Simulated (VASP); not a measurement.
# NaLa (P-6m2) in VASP: single point with RPBE

Aim: the single point of NaLa with RPBE.

Everything below comes from runs of VASP 6.6.1. Logs are shortened: lines on timing, memory, paths and dates and some standing lists are left out, and cuts for length are marked.

### 1 The cell of the first run

Symmetry: P-6m2, No. 187, hexagonal system. The conventional cell has a = 3.606 Å, b = 3.606 Å, c = 6.484 Å, α = 90.00°, β = 90.00°, γ = 120.00°. Na (site symmetry -6m2) has 6 Na at 3.61 Å and 6 La at 3.85 Å within 4.7 Å. La (site symmetry -6m2) has 6 La at 3.61 Å and 6 Na at 3.85 Å within 4.7 Å.

### 2 Single point, RPBE

The input, INCAR:

```
SYSTEM = NaLa
ALGO = Normal
EDIFF = 1E-6
ENCUT = 500
GGA = RP
GGA_COMPAT = .False.
ISIF = 2
ISMEAR = 0
LASPH = .True.
LCHARG = .False.
LMAXMIX = 6
LREAL = .False.
LWAVE = .False.
NBANDS = 16
NELM = 200
PREC = Accurate
SIGMA = 0.1
```

The input, KPOINTS:

```
Automatic mesh
0
Gamma
  7 7 4
  0 0 0.5
```

The input, POSCAR:

```
NaLa
1.0
    3.6062507700      0.0000000000      0.0000000000
   -1.8031253800      3.1231047800      0.0000000000
    0.0000000000      0.0000000000      6.4837820000
Na La
1 1
Direct
    0.0000000000      0.0000000000      0.0000000000
    0.3333333333      0.6666666667      0.5000000000
```

Potentials or basis: VASP PAW PBE potentials, release 64 (Na_pv, La).

Command:

```console
$ cat potpaw_PBE.64/Na_pv/POTCAR potpaw_PBE.64/La/POTCAR > POTCAR
$ mpirun -np 1 vasp_std > vasp.out
```

OUTCAR:

```text
SYSTEM = NaLa
   EDIFF = 1E-6
   ENCUT = 500
   GGA = RP
   ISIF = 2
   ISMEAR = 0
   LASPH = .True.
   LREAL = .False.
   NELM = 200
   PREC = Accurate

 ion  position               nearest neighbor table
   1  0.000  0.000  0.000-
   2  0.333  0.667  0.500-

  LATTYP: Found a hexagonal cell.
 ALAT       =     3.6062507700
 C/A-ratio  =     1.7979287669

  Lattice vectors:

 A1 = (   3.6062507700,   0.0000000000,   0.0000000000)
 A2 = (  -1.8031253800,   3.1231047800,   0.0000000000)
 A3 = (   0.0000000000,   0.0000000000,   6.4837820000)

Analysis of symmetry for initial positions (statically):
=====================================================================
 Subroutine PRICEL returns:
 Original cell was already a primitive cell.

 Routine SETGRP: Setting up the symmetry group for a
 hexagonal supercell.

 Subroutine GETGRP returns: Found 12 space group operations
 (whereof 12 operations were pure point group operations)
 out of a pool of 24 trial point group operations.

The static configuration has the point symmetry D_3h.

Analysis of symmetry for dynamics (positions and initial velocities):
=====================================================================
 Subroutine PRICEL returns:
 Original cell was already a primitive cell.

 Routine SETGRP: Setting up the symmetry group for a
 hexagonal supercell.

 Subroutine GETGRP returns: Found 12 space group operations
 (whereof 12 operations were pure point group operations)
 out of a pool of 24 trial point group operations.

The dynamic configuration has the point symmetry D_3h.

 Subroutine INISYM returns: Found 12 space group operations
 (whereof 12 operations are pure point group operations),
 and found     1 'primitive' translations

----------------------------------------------------------------------------------------

                                     Primitive cell

  volume of cell :      73.0249

  direct lattice vectors                    reciprocal lattice vectors
     3.606250770  0.000000000  0.000000000     0.277296301  0.160097094  0.000000000
    -1.803125380  3.123104780  0.000000000     0.000000000  0.320194188  0.000000000
     0.000000000  0.000000000  6.483782000     0.000000000  0.000000000  0.154230972

  length of vectors
     3.606250770  3.606250768  6.483782000     0.320194188  0.320194188  0.154230972

  position of ions in fractional coordinates (direct lattice)
     0.000000000  0.000000000  0.000000000
     0.333333333  0.666666667  0.500000000

  ion indices of the primitive-cell ions
   primitive index   ion index
                 1           1
                 2           2

----------------------------------------------------------------------------------------

 KPOINTS: Automatic mesh

Automatic generation of k-mesh.
 Grid dimensions read from file:
 generate k-points for:    7    7    4

 Generating k-lattice:

  Cartesian coordinates                     Fractional coordinates (reciprocal lattice)
     0.039613757  0.022871013  0.000000000     0.142857143  0.000000000  0.000000000
     0.000000000  0.045742027  0.000000000     0.000000000  0.142857143  0.000000000
     0.000000000  0.000000000  0.038557743     0.000000000  0.000000000  0.250000000

  Length of vectors
     0.045742027  0.045742027  0.038557743

  Shift w.r.t. Gamma in fractional coordinates (k-lattice)
     0.000000000  0.000000000  0.500000000

 Subroutine IBZKPT returns following result:
 ===========================================

 Found     16 irreducible k-points:

 Following reciprocal coordinates:
            Coordinates               Weight
  0.000000  0.000000  0.125000      2.000000
  0.142857  0.000000  0.125000     12.000000
  0.285714  0.000000  0.125000     12.000000
  0.428571  0.000000  0.125000     12.000000
  0.142857  0.142857  0.125000     12.000000
  0.285714  0.142857  0.125000     24.000000
[... 8 lines left out ...]
  0.428571  0.142857  0.375000     12.000000
  0.285714  0.285714  0.375000     12.000000
   k-points           NKPTS =     16   k-points in BZ     NKDIM =     16   number of bands    NBANDS=     16
   number of dos      NEDOS =    301   number of ions     NIONS =      2
   total plane-waves  NPLWV =  37632
   dimension x,y,z NGX =    28 NGY =   28 NGZ =   48
   dimension x,y,z NGXF=    56 NGYF=   56 NGZF=   96
   ions per type =               1   1
   NGX,Y,Z   is equivalent  to a cutoff of  12.91, 12.91, 12.31 a.u.
   NGXF,Y,Z  is equivalent  to a cutoff of  25.82, 25.82, 24.61 a.u.
 SYSTEM =  NaLa
   PREC   = accura    normal or accurate (medium, high low for compatibility)
   ISTART =      0    job   : 0-new  1-cont  2-samecut
   ICHARG =      2    charge: 1-file 2-atom 10-const
   ISPIN  =      1    spin polarized calculation?
   LNONCOLLINEAR =      F non collinear calculations
   LSORBIT =      F    spin-orbit coupling
   LASPH  =      T    aspherical Exc in radial PAW
   ENCUT  =  500.0 eV  36.75 Ry    6.06 a.u.   6.58  6.58 11.82*2*pi/ulx,y,z
   NELM   =    200;   NELMIN=  2; NELMDL= -5     # of ELM steps
   EDIFF  = 0.1E-05   stopping-criterion for ELM
   LREAL  =      F    real-space projection
   EDIFFG = 0.1E-04   stopping-criterion for IOM
   NSW    =      0    number of steps for IOM
   IBRION =     -1    ionic relax: 0-MD 1-quasi-New 2-CG
   NFREE  =      0    steps in history (QN), initial steepest desc. (CG)
   ISIF   =      2    stress and relaxation
   ISYM   =      2    0-nonsym 1-usesym 2-fastsym
   POTIM  = 0.5000    time-step for ionic-motion
   TEBEG  =    0.0;   TEEND  =   0.0 temperature during run
   PSTRESS=    0.0 pullay stress
   NELECT =      18.0000    total number of electrons
   NUPDOWN=      -1.0000    fix difference up-down
   EMIN   =  10.00;   EMAX   =-10.00  energy-range for DOS
   EFERMI =   0.00;   METHOD = LEGACY
   ISMEAR =     0;   SIGMA  =   0.10  broadening in eV -4-tet -1-fermi 0-gaus
   EFERMI_NEDOS =   21; number of points for ismear=-14 and -15
   IALGO  =     38    algorithm
   IMIX   =      4    mixing-type and parameters
     AMIX     =   0.40;   BMIX     =  1.00
     AMIX_MAG =   1.60;   BMIX_MAG =  1.00
  volume/ion in A,a.u.               =      36.51       246.40
  Fermi-wavevector in a.u.,A,eV,Ry     =   1.026460  1.939728 14.335373  1.053620
  Thomas-Fermi vector in A             =   2.160354
   LORBIT       =      0    0 simple, 1 ext, 2 COOP (PROOUT), +10 PAW based schemes
   GGA     = RP    functional components
   LHFCALC =     F    Hartree Fock is set to
   AEXX    =    0.0000 exact exchange contribution
   IVDW    =     0    specifies the selected vdW correction
   LEPSILON=     F    determine dielectric tensor
   LRPA    =     F    only Hartree local field effects (RPA)
 non-spin polarized calculation
 Gauss-broadening in eV      SIGMA  =   0.10
  energy-cutoff  :      500.00
  volume of cell :       73.02
 maximum number of plane-waves:      1883
 NGX is ok and might be reduce to    28

 number of electron      17.9999986 magnetization

 Free energy of the ion-electron system (eV)
  ---------------------------------------------------
  ext. energy  EPLUGINS =         0.00000000
  ---------------------------------------------------
  free energy    TOTEN  =        -5.42343634 eV

  energy without entropy =       -5.41221876  energy(sigma->0) =       -5.41782755

 E-fermi :   4.2459     XC(G=0):  -8.0303

 val. band max:        4.2169162461   @ k =   0.2857   0.0000   0.1250
 cond. band min:       4.3719641863   @ k =   0.4286   0.0000   0.1250
 fundamental gap:      0.1550479402
 Fermi energy:         4.2459097459

 k-point     1 :       0.0000    0.0000    0.1250
  band No.  band energies     occupation
      1     -28.8485      2.00000
      2     -20.1581      2.00000
      3     -20.1581      2.00000
      4     -20.1537      2.00000
      5     -12.6421      2.00000
      6     -11.7845      2.00000
[... 8 lines left out ...]
     15       6.0339      0.00000
     16       6.0339      0.00000

 k-point     2 :       0.1429    0.0000    0.1250
  band No.  band energies     occupation
      1     -28.8129      2.00000
      2     -20.1656      2.00000
      3     -20.1599      2.00000
      4     -20.1526      2.00000
      5     -12.5981      2.00000
      6     -12.0751      2.00000
[... 8 lines left out ...]
     15       5.9769      0.00000
     16       6.0937      0.00000

 k-point     3 :       0.2857    0.0000    0.1250
  band No.  band energies     occupation
      1     -28.7314      2.00000
      2     -20.1824      2.00000
      3     -20.1639      2.00000
      4     -20.1499      2.00000
      5     -12.6758      2.00000
      6     -12.4967      2.00000
[... 8 lines left out ...]
     15       6.0759      0.00000
     16       6.0890      0.00000

 k-point     4 :       0.4286    0.0000    0.1250
  band No.  band energies     occupation
      1     -28.6644      2.00000
      2     -20.1958      2.00000
      3     -20.1671      2.00000
      4     -20.1478      2.00000
      5     -13.1167      2.00000
      6     -12.4131      2.00000
[... 8 lines left out ...]
     15       6.0932      0.00000
     16       6.1213      0.00000
[... 172 lines left out ...]
 k-point    14 :       0.2857    0.1429    0.3750
  band No.  band energies     occupation
      1     -28.6796      2.00000
      2     -20.1897      2.00000
      3     -20.1696      2.00000
      4     -20.1483      2.00000
      5     -12.9133      2.00000
      6     -12.4334      2.00000
[... 8 lines left out ...]
     15       6.0584      0.00000
     16       6.1554      0.00000

 k-point    15 :       0.4286    0.1429    0.3750
  band No.  band energies     occupation
      1     -28.6457      2.00000
      2     -20.1953      2.00000
      3     -20.1723      2.00000
      4     -20.1473      2.00000
      5     -13.0980      2.00000
      6     -12.3905      2.00000
[... 8 lines left out ...]
     15       6.0404      0.00000
     16       6.1902      0.00000

 k-point    16 :       0.2857    0.2857    0.3750
  band No.  band energies     occupation
      1     -28.6375      2.00000
      2     -20.1900      2.00000
      3     -20.1797      2.00000
      4     -20.1471      2.00000
      5     -12.9214      2.00000
      6     -12.5703      2.00000
[... 8 lines left out ...]
     15       5.9922      0.00000
     16       6.2392      0.00000

------------------------ aborting loop because EDIFF is reached ----------------------------------------

  FORCE on cell =-STRESS in cart. coord.  units (eV):
  Direction    XX          YY          ZZ          XY          YZ          ZX
  --------------------------------------------------------------------------------------
  -------------------------------------------------------------------------------------
  Total        0.2711254      0.2711254      0.5080221      0.0000000      0.0000000      0.0000000
  in kB        5.9485329      5.9485329     11.1460833      0.0000000      0.0000000      0.0000000
  external PRESSURE =       7.6810497 kB  Pullay stress =       0.0000000 kB

 VOLUME and BASIS-vectors are now :
 -----------------------------------------------------------------------------
  energy-cutoff  :      500.00
  volume of cell :       73.02
      direct lattice vectors                 reciprocal lattice vectors
     3.606250770  0.000000000  0.000000000     0.277296301  0.160097094  0.000000000
    -1.803125380  3.123104780  0.000000000     0.000000000  0.320194188  0.000000000
     0.000000000  0.000000000  6.483782000     0.000000000  0.000000000  0.154230972

 POSITION                                       TOTAL-FORCE (eV/Angst)
 -----------------------------------------------------------------------------------
      0.00000      0.00000      0.00000         0.000000     -0.000000      0.000000
      0.00000      2.08207      3.24189        -0.000000      0.000000      0.000000
 -----------------------------------------------------------------------------------
    total drift:                                0.000000     -0.000000     -0.000000

  FREE ENERGIE OF THE ION-ELECTRON SYSTEM (eV)
  ---------------------------------------------------
  free  energy   TOTEN  =        -5.4234363418 eV

  energy  without entropy=       -5.4122187644  energy(sigma->0) =       -5.41782755
```

Run time: 22 s. Hardware: 1 thread of Intel Xeon 8481C, shared host; peak memory 0.19 GiB.

Results:

| Item | Value |
| --- | --- |
| Free energy | -5.4234 eV |
| Pressure | 0.8 GPa |
| Band gap on the k mesh | zero (bands 9 and 10 overlap by 0.50 eV) |

Caveat: the PAW data sets were made with another functional, which shifts forces and pressure a little; spin-orbit coupling is left out, which moves the levels of the heavy elements.

The gap in the log of VASP goes by the Fermi energy; the results here count the filled bands.